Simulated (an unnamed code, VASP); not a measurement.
SnO2 in VASP and in the unnamed code

INCAR

```
PREC = Accurate
ENCUT = 520
EDIFF = 1E-7
ISMEAR = 0
SIGMA = 0.05
LREAL = F
LASPH = T
NELM = 80
ALGO = Normal
ISIF = 2
LWAVE = F
LCHARG = F
GGA = CA
NBANDS = 20
```

The input KPOINTS:

```
regular mesh
0
Gamma
  12 12 12
```

POSCAR

```
SnO2
1.0
    1.4696043162      0.8484764476      4.8614896223
   -1.4696043162      0.8484764476      4.8614896223
    0.0000000000     -1.6969528951      4.8614896223
Sn O
1 2
Direct
    0.5000000000      0.5000000000      0.5000000000
    0.2451905456      0.2451905456      0.2451905456
    0.7548094544      0.7548094544      0.7548094544
```

Input for the unnamed code:

```yaml
crystal:
  lattice:
    - [1.4696043162, 0.8484764476, 4.8614896223]
    - [-1.4696043162, 0.8484764476, 4.8614896223]
    - [0.0, -1.6969528951, 4.8614896223]
  atoms:
    - { symbol: Sn, position: [0.5, 0.5, 0.5] }
    - { symbol: O, position: [0.2451905456, 0.2451905456, 0.2451905456] }
    - { symbol: O, position: [0.7548094544, 0.7548094544, 0.7548094544] }
basis:
  ecutwfc: 420
kpoints:
  mp_grid: { grid: [12, 12, 12] }
hamiltonian:
  xc: lda
scf:
  occupations: { method: gaussian, width: 0.05 }
output:
  forces: true
  stress: true
  eigenvalues: true
  write_density: true
  write_potential: true
  elf: true
  volumetric_format: npy
```

Alike in both runs: task single point; functional LDA; k mesh 12 × 12 × 12; occupations gaussian, width 0.05 eV; no spin polarisation.

|  | VASP | unnamed code |
| --- | --- | --- |
| version | VASP 6.6.1 | unnamed code |
| potentials or method | VASP PAW LDA potentials, release 64 (Sn_d, O) | scalar-relativistic, plane waves, PAW |
| plane-wave cutoff (eV) | 520 | 420 |
| valence electrons in the cell | 26 | 26 |

|  | VASP | unnamed code | unnamed code less VASP |
| --- | --- | --- | --- |
| gap on the k mesh at the Fermi level (eV) | 3.02 | 3.04 | +0.017 |
| least direct gap on the mesh (eV) | 3.28 | 3.28 | +0.003 |
| pressure (GPa) | 20.5 | 19.1 | -1.44 |
| traceless stress, the component that is largest in VASP (GPa) | -27.12 | -26.60 | +0.515 |
| rms of the force components (eV/Å) | 0.268 | 0.323 | +0.0546 |

LDA's correlation is that of Perdew and Zunger in VASP and of Perdew and Wang (1992) in the unnamed code. Atom by atom the forces differ by 0.055 eV/Å (rms over components).

Time and hardware:

- unnamed code: 7.6 s of wall time on 1 thread of an Arm Neoverse V2, started by `dft run input.yaml --threads 1 --pin off --max-ram 2560MiB --backend cpu --events-out ev --progress --plain --runs-dir out`.

Each run was timed once on a host shared with other jobs, which can slow it. A run may also have computed things that aren't shown. The unnamed code was a development build.
